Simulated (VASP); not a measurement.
# SnTe (F-43m) in VASP: settings compared, part 2 of 2

VASP 6.6.1. Earlier steps stand in the parts before.

### Step 3. Dielectric tensor, PBEsol

Input file INCAR:

```
SYSTEM = SnTe
PREC = Accurate ; ENCUT = 520
EDIFF = 1E-8 ; ISMEAR = 0
SIGMA = 0.01 ; LREAL = .False.
LASPH = .True. ; NELM = 80
ALGO = Normal ; ISIF = 2
LWAVE = .False. ; LCHARG = .False.
GGA = PS ; LEPSILON = .True.
```

Input file KPOINTS:

```
regular mesh
0
Gamma
  7 7 7
  0 0 0
```

Input file POSCAR:

```
SnTe
1.0
    0.0000000000      3.6111460000      3.6111460000
    3.6111460000      0.0000000000      3.6111460000
    3.6111460000      3.6111460000      0.0000000000
Te Sn
1 1
Direct
    0.2500000000      0.2500000000      0.2500000000
    0.0000000000      0.0000000000      0.0000000000
```

Potentials or basis: VASP PAW PBE potentials, release 64 (Te, Sn_d).

Started as:

```console
> cat potpaw_PBE.64/Te/POTCAR potpaw_PBE.64/Sn_d/POTCAR > POTCAR
> mpirun -np 1 vasp_std > vasp.out
```

OUTCAR:

```text
SYSTEM = SnTe
   PREC = Accurate
   ENCUT = 520
   EDIFF = 1E-8
   ISMEAR = 0
   LREAL = .False.
   LASPH = .True.
   NELM = 80
   ISIF = 2
   GGA = PS
   LEPSILON = .True.

 ion  position               nearest neighbor table
   1  0.250  0.250  0.250-   2 3.13   2 3.13   2 3.13   2 3.13
   2  0.000  0.000  0.000-   1 3.13   1 3.13   1 3.13   1 3.13

  LATTYP: Found a face centered cubic cell.
 ALAT       =     7.2222920000

  Lattice vectors:

 A1 = (   0.0000000000,   3.6111460000,   3.6111460000)
 A2 = (   3.6111460000,   0.0000000000,   3.6111460000)
 A3 = (   3.6111460000,   3.6111460000,   0.0000000000)

Analysis of symmetry for initial positions (statically):
=====================================================================
 Subroutine PRICEL returns:
 Original cell was already a primitive cell.

 Routine SETGRP: Setting up the symmetry group for a
 face centered cubic supercell.

 Subroutine GETGRP returns: Found 24 space group operations
 (whereof 24 operations were pure point group operations)
 out of a pool of 48 trial point group operations.

The static configuration has the point symmetry T_d .

Analysis of symmetry for dynamics (positions and initial velocities):
=====================================================================
 Subroutine PRICEL returns:
 Original cell was already a primitive cell.

 Routine SETGRP: Setting up the symmetry group for a
 face centered cubic supercell.

 Subroutine GETGRP returns: Found 24 space group operations
 (whereof 24 operations were pure point group operations)
 out of a pool of 48 trial point group operations.

The dynamic configuration has the point symmetry T_d .

 Subroutine INISYM returns: Found 24 space group operations
 (whereof 24 operations are pure point group operations),
 and found     1 'primitive' translations

----------------------------------------------------------------------------------------

                                     Primitive cell

  volume of cell :      94.1814

  direct lattice vectors                    reciprocal lattice vectors
     0.000000000  3.611146000  3.611146000    -0.138460201  0.138460201  0.138460201
     3.611146000  0.000000000  3.611146000     0.138460201 -0.138460201  0.138460201
     3.611146000  3.611146000  0.000000000     0.138460201  0.138460201 -0.138460201

  length of vectors
     5.106931649  5.106931649  5.106931649     0.239820102  0.239820102  0.239820102

  position of ions in fractional coordinates (direct lattice)
     0.250000000  0.250000000  0.250000000
     0.000000000  0.000000000  0.000000000

  ion indices of the primitive-cell ions
   primitive index   ion index
                 1           1
                 2           2

[... 441 lines left out ...]
      1     -18.6621      2.00000
      2     -18.6581      2.00000
      3     -18.6571      2.00000
      4     -18.6508      2.00000
      5     -18.6501      2.00000
      6      -7.7606      2.00000
      7      -4.2931      2.00000
      8      -0.4580      2.00000
      9      -0.0524      2.00000
     10       2.8482      2.00000
     11       4.3924      0.00000
     12       5.4071      0.00000
     13       6.1591      0.00000
     14       7.9776      0.00000

  FORCE on cell =-STRESS in cart. coord.  units (eV):
  Direction    XX          YY          ZZ          XY          YZ          ZX
  --------------------------------------------------------------------------------------
  -------------------------------------------------------------------------------------
  Total       -0.8046836     -0.8046836     -0.8046836      0.0000000      0.0000000      0.0000000
  in kB      -13.6889640    -13.6889640    -13.6889640      0.0000000      0.0000000      0.0000000
  external PRESSURE =     -13.6889640 kB  Pullay stress =       0.0000000 kB

 VOLUME and BASIS-vectors are now :
 -----------------------------------------------------------------------------
  energy-cutoff  :      520.00
  volume of cell :       94.18
      direct lattice vectors                 reciprocal lattice vectors
     0.000000000  3.611146000  3.611146000    -0.138460201  0.138460201  0.138460201
     3.611146000  0.000000000  3.611146000     0.138460201 -0.138460201  0.138460201
     3.611146000  3.611146000  0.000000000     0.138460201  0.138460201 -0.138460201

 POSITION                                       TOTAL-FORCE (eV/Angst)
 -----------------------------------------------------------------------------------
      1.80557      1.80557      1.80557        -0.000000     -0.000000      0.000000
      0.00000      0.00000      0.00000         0.000000      0.000000     -0.000000
 -----------------------------------------------------------------------------------
    total drift:                               -0.000000     -0.000000     -0.000000

  FREE ENERGIE OF THE ION-ELECTRON SYSTEM (eV)
  ---------------------------------------------------
  free  energy   TOTEN  =        -7.6024201500 eV

  energy  without entropy=       -7.6024201500  energy(sigma->0) =       -7.60242015

 HEAD OF MICROSCOPIC STATIC DIELECTRIC TENSOR (INDEPENDENT PARTICLE, excluding Hartree and local field effects)
 ------------------------------------------------------
          14.944314     0.000000     0.000000
           0.000000    14.944314     0.000000
          -0.000000     0.000000    14.944314
 ------------------------------------------------------

 Free energy of the ion-electron system (eV)
  ---------------------------------------------------
  ---------------------------------------------------
  free energy    TOTEN  =        -3.46390411 eV

  energy without entropy =       -3.46390411

------------------------ aborting loop because EDIFF is reached ----------------------------------------

--------------------------------------- Ionic step        2  -------------------------------------------

------------------------ aborting loop because EDIFF is reached ----------------------------------------

--------------------------------------- Ionic step        3  -------------------------------------------

 Free energy of the ion-electron system (eV)
  ---------------------------------------------------
  ---------------------------------------------------
  free energy    TOTEN  =        -3.46398682 eV

  energy without entropy =       -3.46398682

------------------------ aborting loop because EDIFF is reached ----------------------------------------

 PIEZOELECTRIC TENSOR FIELD DIRECTION 3  (e Angst)
 -----------------------------------------------------------------------------
     0.00492 -5.62594  0.00000           ( -0.00001 -0.03180  0.00000)
    -5.62594  0.00492  0.00000           ( -0.03180 -0.00001  0.00000)
     0.00000  0.00000 -0.01703           (  0.00000  0.00000  0.00000)

 PIEZOELECTRIC TENSOR FIELD DIRECTION 3  (C/m^2)
 -----------------------------------------------------------------------------
     0.00084 -0.95706  0.00000
    -0.95706  0.00084  0.00000
     0.00000  0.00000 -0.00290

 MACROSCOPIC STATIC DIELECTRIC TENSOR (including local field effects in DFT)
 ------------------------------------------------------
          13.531392    -0.000000    -0.000000
          -0.000000    13.531392     0.000000
          -0.000000     0.000000    13.531392
 ------------------------------------------------------

 PIEZOELECTRIC TENSOR (including local field effects)  for field in x, y, z        (e  Angst)
          XX          YY          ZZ          XY          YZ          ZX
  --------------------------------------------------------------------------------
  x     0.00000     0.00000     0.00000     0.00000    -5.60820    -0.00000
  y    -0.00000     0.00000    -0.00000    -0.00000     0.00000    -5.60820
  z    -0.00000    -0.00000     0.00000    -5.60820     0.00000     0.00000

 PIEZOELECTRIC TENSOR (including local field effects)  for field in x, y, z        (C/m^2)
          XX          YY          ZZ          XY          YZ          ZX
  --------------------------------------------------------------------------------
  x     0.00000     0.00000     0.00000     0.00000    -0.95404    -0.00000
  y    -0.00000     0.00000    -0.00000    -0.00000     0.00000    -0.95404
  z    -0.00000    -0.00000     0.00000    -0.95404     0.00000     0.00000

 BORN EFFECTIVE CHARGES (including local field effects) (in |e|, cummulative output)
 ---------------------------------------------------------------------------------
 ion    1
    1    -2.14906    -0.00000    -0.00000
    2    -0.00000    -2.14906    -0.00000
    3    -0.00000    -0.00000    -2.14906
 ion    2
    1     2.14906     0.00000     0.00000
    2     0.00000     2.14906     0.00000
    3     0.00000     0.00000     2.14906
```

stdout:

```text
POSCAR found type information on POSCAR TeSn
 POSCAR found :  2 types and       2 ions
 scaLAPACK will be used
 -----------------------------------------------------------------------------
|                                                                             |
[... 28 lines left out ...]
 dielectric tensor                  component  3 :     0.577    -2.876    11.183
 Linear response to external field, progress :
  Direction:   1
 dielectric tensor                  component  1 :    13.531    -1.030    -0.161
 Linear response to external field, progress :
  Direction:   2
 dielectric tensor                  component  2 :    -0.844    13.531    -0.951
 Linear response to external field, progress :
  Direction:   3
 dielectric tensor                  component  3 :    -0.461    -0.679    13.531
 Born effective charges drift removed
```

Wall time 9.8 min (1 thread of Intel Xeon Platinum 8259CL at 2.50GHz (Skylake/Cascade Lake), shared host); peak memory 0.44 GiB.

What came out:

| Item | Value |
| --- | --- |
| Band gap on the k mesh | 0.28 eV, indirect (least direct gap 0.79 eV) |
| Electronic dielectric tensor (diagonal) | 13.53 |
| Born charges (mean of the diagonal) | Te -2.15; Sn +2.15 e |

Levels at points of the mesh, in eV from the valence-band top:
```
           k point  band 8  band 9  band 10  band 11  band 12  band 13
(0.00, 0.00, 0.00)   -1.73   -1.73    -1.73     1.18     1.18     1.18
```

Electronic dielectric tensor:
```
13.53  0.00  0.00
 0.00 13.53  0.00
 0.00  0.00 13.53
```

Born effective charge tensors (e):
atom 1, Te
```
-2.15  0.00  0.00
 0.00 -2.15  0.00
 0.00  0.00 -2.15
```
atom 2, Sn
```
2.15 0.00 0.00
0.00 2.15 0.00
0.00 0.00 2.15
```

Caveat: the gap is small at this level, which inflates the dielectric constant; the PAW data sets were made with another functional, which shifts forces and pressure a little; spin-orbit coupling is left out, which moves the levels of the heavy elements. A k mesh can miss the band edges.

### Step 4. Elastic constants, PBEsol

Input file INCAR:

```
PREC = Accurate
ENCUT = 600
EDIFF = 1E-8
ISMEAR = 0
SIGMA = 0.01
LREAL = False
LASPH = True
NELM = 60
ALGO = Normal
ISIF = 3
LWAVE = False
LCHARG = True
GGA = PS
IBRION = 6
NFREE = 2
POTIM = 0.015
NSW = 1
```

Input file KPOINTS:

```
Automatic mesh
0
Gamma
  5 5 5
```

POSCAR is that of step 3.

Started as:

```console
> cat potpaw_PBE.64/Te/POTCAR potpaw_PBE.64/Sn_d/POTCAR > POTCAR
> mpirun -np 1 vasp_std > vasp.out
```

Run time: 13 min. Hardware: 1 thread of Intel Xeon Platinum 8259CL at 2.50GHz (Skylake/Cascade Lake), shared host; peak memory 0.34 GiB.

Results (log left out):

```
Elastic constants C11, C12, C44                         : 24, 21, -7 GPa
Voigt bulk modulus                                      : 22 GPa
Highest phonon frequency at Γ, LO-TO splitting left out : 102 cm⁻¹
```

Phonon frequencies in cm⁻¹ (negative: imaginary):
| q point | frequencies |
| --- | --- |
| (0.000, 0.000, 0.000) | 0 0 0 102 102 102 |

Elastic tensor in Voigt notation (GPa, in the Cartesian axes of the cell as first typed):
```
24 21 21  0  0  0
21 24 21  0  0  0
21 21 24  0  0  0
 0  0  0 -7  0  0
 0  0  0  0 -7  0
 0  0  0  0  0 -7
```

Clamped-ion elastic tensor (GPa):
```
24 21 21  0  0  0
21 24 21  0  0  0
21 21 24  0  0  0
 0  0  0  0  0  0
 0  0  0  0  0  0
 0  0  0  0  0  0
```

Pressure term: the cell is under a tension of 1.3 GPa (a pressure of −1.3 GPa), the mean of the first three numbers on the first "in kB" line of OUTCAR. That line isn't among those quoted here. VASP's IBRION = 6 tables leave the pressure out of the nine constants of the upper-left block (C11, C12, …, C33). This is a convention, and it matters only for a stressed cell: the moduli and the test of stability need the slopes of stress against strain, which include it. So 1.3 GPa was taken from those nine, and the others, such as C44, are unchanged. That makes C11 24 GPa in place of 25, and the Voigt bulk modulus 22 GPa in place of 23.

Caveat: the cell is under stress, which shifts elastic constants; the elastic tensor has a negative eigenvalue, so either the cell is unstable as it stands or the mesh is too thin; the PAW data sets were made with another functional, which shifts forces and pressure a little; spin-orbit coupling is left out, which moves the levels of the heavy elements.
